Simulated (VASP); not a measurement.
# Cu2BO4 (Fd-3m) in VASP: single point with PBE+U

Aim: the single point of Cu2BO4 with PBE+U.

Program: VASP 6.6.1. These are calculated values, not measurements. Logs are shortened: lines on timing, memory, paths and dates and some standing lists are left out, and cuts for length are marked.

## 1. The cell of the first run

The structure is cubic, space group Fd-3m (No. 227). Conventional cell: a = 7.825 Å, b = 7.825 Å, c = 7.825 Å, α = 90.00°, β = 90.00°, γ = 90.00°. Cu (site symmetry -3m) has 6 O at 2.07 Å and 6 Cu at 2.77 Å within 2.8 Å. B (site symmetry -43m) has 4 O at 1.51 Å within 2.0 Å. O (site symmetry 3m) has 1 B at 1.51 Å and 3 Cu at 2.07 Å within 2.1 Å.

## 2. Single point, PBE+U, collinear spin

Input file INCAR:

```
SYSTEM = Cu2BO4
ALGO = Normal
EDIFF = 1E-6
ENCUT = 600
GGA = PE
GGA_COMPAT = .FALSE.
ISIF = 2
ISMEAR = -1
ISPIN = 2
LASPH = .TRUE.
LCHARG = .FALSE.
LDAU = .TRUE.
LDAUJ = 0 0 0
LDAUL = 2 -1 -1
LDAUPRINT = 1
LDAUTYPE = 2
LDAUU = 1.15 0 0
LMAXMIX = 4
LORBIT = 11
LREAL = .FALSE.
LWAVE = .FALSE.
MAGMOM = 1 1 1 1 0 0 0 0 0 0 0 0 0 0
NBANDS = 66
NELM = 200
PREC = Accurate
SIGMA = 0.0412
```

Input file KPOINTS:

```
k-points
0
G
  5 5 5
  0 0 0
```

Input file POSCAR:

```
Cu2BO4
1.0
    0.0000000000      3.9126527247      3.9126527247
    3.9126527247      0.0000000000      3.9126527247
    3.9126527247      3.9126527247      0.0000000000
Cu B O
4 2 8
Direct
    0.6250000000      0.6250000000      0.6250000000
    0.1250000000      0.6250000000      0.6250000000
    0.6250000000      0.6250000000      0.1250000000
    0.6250000000      0.1250000000      0.6250000000
    0.0000000000      0.0000000000      0.0000000000
    0.2500000000      0.2500000000      0.2500000000
    0.3616174627      0.3616174627      0.3616174627
    0.3348523881      0.8883825373      0.8883825373
    0.3616174627      0.3616174627      0.9151476119
    0.8883825373      0.3348523881      0.8883825373
    0.9151476119      0.3616174627      0.3616174627
    0.8883825373      0.8883825373      0.8883825373
    0.3616174627      0.9151476119      0.3616174627
    0.8883825373      0.8883825373      0.3348523881
```

Potentials or basis: VASP PAW PBE potentials, release 64 (Cu, B, O).

Command:

```
> cat potpaw_PBE.64/Cu/POTCAR potpaw_PBE.64/B/POTCAR potpaw_PBE.64/O/POTCAR > POTCAR
> mpirun -np 1 vasp_std > vasp.out
```

OUTCAR:

```text
SYSTEM = Cu2BO4
   EDIFF = 1E-6
   ENCUT = 600
   GGA = PE
   ISIF = 2
   ISMEAR = -1
   ISPIN = 2
   LASPH = .TRUE.
   LORBIT = 11
   LREAL = .FALSE.
   NELM = 200
   PREC = Accurate

 ion  position               nearest neighbor table
   1  0.625  0.625  0.625-   9 2.07  11 2.07  13 2.07   8 2.07  10 2.07  14 2.07   2 2.77   3 2.77
                             4 2.77   3 2.77   4 2.77   2 2.77
   2  0.125  0.625  0.625-   7 2.07  10 2.07  14 2.07  13 2.07   9 2.07  12 2.07   1 2.77   3 2.77
                             4 2.77   1 2.77   3 2.77   4 2.77
   3  0.625  0.625  0.125-   7 2.07   8 2.07  10 2.07  11 2.07  13 2.07  12 2.07   1 2.77   1 2.77
                             2 2.77   4 2.77   4 2.77   2 2.77
   4  0.625  0.125  0.625-   7 2.07   8 2.07  14 2.07  11 2.07   9 2.07  12 2.07   1 2.77   3 2.77
                             1 2.77   2 2.77   3 2.77   2 2.77
   5  0.000  0.000  0.000-  12 1.51  10 1.51   8 1.51  14 1.51
   6  0.250  0.250  0.250-   9 1.51  11 1.51  13 1.51   7 1.51
   7  0.362  0.362  0.362-   6 1.51   3 2.07   4 2.07   2 2.07
   8  0.335  0.888  0.888-   5 1.51   4 2.07   3 2.07   1 2.07
   9  0.362  0.362  0.915-   6 1.51   1 2.07   4 2.07   2 2.07
  10  0.888  0.335  0.888-   5 1.51   3 2.07   2 2.07   1 2.07
  11  0.915  0.362  0.362-   6 1.51   1 2.07   4 2.07   3 2.07
  12  0.888  0.888  0.888-   5 1.51   3 2.07   4 2.07   2 2.07
  13  0.362  0.915  0.362-   6 1.51   1 2.07   3 2.07   2 2.07
  14  0.888  0.888  0.335-   5 1.51   4 2.07   2 2.07   1 2.07

  LATTYP: Found a face centered cubic cell.
 ALAT       =     7.8253054494

  Lattice vectors:

 A1 = (   0.0000000000,   3.9126527247,   3.9126527247)
 A2 = (   3.9126527247,   0.0000000000,   3.9126527247)
 A3 = (   3.9126527247,   3.9126527247,   0.0000000000)

Analysis of symmetry for initial positions (statically):
=====================================================================
 Subroutine PRICEL returns:
 Original cell was already a primitive cell.

 Routine SETGRP: Setting up the symmetry group for a
 face centered cubic supercell.

 Subroutine GETGRP returns: Found 48 space group operations
 (whereof 24 operations were pure point group operations)
 out of a pool of 48 trial point group operations.

The static configuration has the point symmetry T_d .
 The point group associated with its full space group is O_h .

Analysis of symmetry for dynamics (positions and initial velocities):
=====================================================================
 Subroutine PRICEL returns:
 Original cell was already a primitive cell.

[... 967 lines left out ...]

 k-point     1 :       0.0000    0.0000    0.0000
  band No.  band energies     occupation
      1     -15.1086      1.00000
      2     -13.6862      1.00000
      3     -12.8006      1.00000
      4     -12.8006      1.00000
      5     -12.8006      1.00000
      6     -12.5162      1.00000
[... 629 lines left out ...]
     60      16.0664      0.00000
     61      16.2120      0.00000
 [bands above 61 left out]

------------------------ aborting loop because EDIFF is reached ----------------------------------------

  FORCE on cell =-STRESS in cart. coord.  units (eV):
  Direction    XX          YY          ZZ          XY          YZ          ZX
  --------------------------------------------------------------------------------------
  -------------------------------------------------------------------------------------
  Total       -0.5724886     -0.5724886     -0.5724886      0.0000000     -0.0000000      0.0000000
  in kB       -7.6565573     -7.6565573     -7.6565573      0.0000000     -0.0000000      0.0000000
  external PRESSURE =      -7.6565573 kB  Pullay stress =       0.0000000 kB

 VOLUME and BASIS-vectors are now :
 -----------------------------------------------------------------------------
  energy-cutoff  :      600.00
  volume of cell :      119.80
      direct lattice vectors                 reciprocal lattice vectors
     0.000000000  3.912652725  3.912652725    -0.127790539  0.127790539  0.127790539
     3.912652725  0.000000000  3.912652725     0.127790539 -0.127790539  0.127790539
     3.912652725  3.912652725  0.000000000     0.127790539  0.127790539 -0.127790539

 POSITION                                       TOTAL-FORCE (eV/Angst)
 -----------------------------------------------------------------------------------
      4.89082      4.89082      4.89082        -0.000000     -0.000000     -0.000000
      4.89082      2.93449      2.93449        -0.000000     -0.000000     -0.000000
      2.93449      2.93449      4.89082        -0.000000     -0.000000     -0.000000
      2.93449      4.89082      2.93449        -0.000000     -0.000000     -0.000000
      0.00000      0.00000      0.00000        -0.000000     -0.000000     -0.000000
      1.95633      1.95633      1.95633        -0.000000     -0.000000     -0.000000
      2.82977      2.82977      2.82977         0.065691      0.065691      0.065691
      6.95186      4.78609      4.78609        -0.065691      0.065691      0.065691
      4.99554      4.99554      2.82977        -0.065691     -0.065691      0.065691
      4.78609      6.95186      4.78609         0.065691     -0.065691      0.065691
      2.82977      4.99554      4.99554         0.065691     -0.065691     -0.065691
      6.95186      6.95186      6.95186        -0.065691     -0.065691     -0.065691
      4.99554      2.82977      4.99554        -0.065691      0.065691     -0.065691
      4.78609      4.78609      6.95186         0.065691      0.065691     -0.065691
 -----------------------------------------------------------------------------------
    total drift:                               -0.000000     -0.000000     -0.000000

  FREE ENERGIE OF THE ION-ELECTRON SYSTEM (eV)
  ---------------------------------------------------
  free  energy   TOTEN  =       -79.6431241007 eV

  energy  without entropy=      -79.6137381688  energy(sigma->0) =      -79.62843113

 total charge

# of ion       s       p       d       tot
------------------------------------------
    1        0.330   0.384   9.088   9.802
    2        0.330   0.384   9.088   9.802
    3        0.330   0.384   9.088   9.802
    4        0.330   0.384   9.088   9.802
    5        0.629   1.217   0.000   1.847
    6        0.629   1.217   0.000   1.847
    7        1.557   3.468   0.000   5.025
    8        1.557   3.468   0.000   5.025
    9        1.557   3.468   0.000   5.025
   10        1.557   3.468   0.000   5.025
   11        1.557   3.468   0.000   5.025
   12        1.557   3.468   0.000   5.025
   13        1.557   3.468   0.000   5.025
   14        1.557   3.468   0.000   5.025
--------------------------------------------------
tot         15.034  31.720  36.351  83.104

 magnetization (x)

# of ion       s       p       d       tot
------------------------------------------
    1       -0.010  -0.008   0.709   0.691
    2       -0.010  -0.008   0.709   0.691
    3       -0.010  -0.008   0.709   0.691
    4       -0.010  -0.008   0.709   0.691
    5       -0.005  -0.003   0.000  -0.007
    6       -0.005  -0.003   0.000  -0.007
    7        0.011   0.347   0.000   0.358
    8        0.011   0.347   0.000   0.358
    9        0.011   0.347   0.000   0.358
   10        0.011   0.347   0.000   0.358
   11        0.011   0.347   0.000   0.358
   12        0.011   0.347   0.000   0.358
   13        0.011   0.347   0.000   0.358
   14        0.011   0.347   0.000   0.358
--------------------------------------------------
tot          0.037   2.740   2.837   5.614
```

Wall time 6.4 min (1 thread of Intel Xeon (Emerald Rapids), shared host); peak memory 0.48 GiB.

Results:

- Free energy: -79.6431 eV
- Pressure: -0.8 GPa
- Largest force: 0.114 eV/Å
- Band gap on the k mesh: zero (filled and empty bands overlap)
- Net moment: 5.97 μB per cell
- Site moments: Cu +0.69; B -0.01; O +0.36 μB
- Valence electrons inside the program's atomic spheres: Cu 9.80; B 1.85; O 5.03

Forces on the atoms (eV/Å):
```
Cu   0.000  0.000  0.000
Cu   0.000  0.000  0.000
Cu   0.000  0.000  0.000
Cu   0.000  0.000  0.000
B    0.000  0.000  0.000
B    0.000  0.000  0.000
O    0.066  0.066  0.066
O   -0.066  0.066  0.066
O   -0.066 -0.066  0.066
O    0.066 -0.066  0.066
O    0.066 -0.066 -0.066
O   -0.066 -0.066 -0.066
O   -0.066  0.066 -0.066
O    0.066  0.066 -0.066
```

Eigenvalues of the final occupation matrices:
```csv
site,spin,trace,eigenvalues
site 1 d,1,4.91,0.96 0.97 0.97 1.00 1.00
site 1 d,2,4.20,0.66 0.66 0.95 0.96 0.96
site 2 d,1,4.91,0.96 0.97 0.97 1.00 1.00
site 2 d,2,4.20,0.66 0.66 0.95 0.96 0.96
site 3 d,1,4.91,0.96 0.97 0.97 1.00 1.00
site 3 d,2,4.20,0.66 0.66 0.95 0.96 0.96
site 4 d,1,4.91,0.96 0.97 0.97 1.00 1.00
site 4 d,2,4.20,0.66 0.66 0.95 0.96 0.96
```
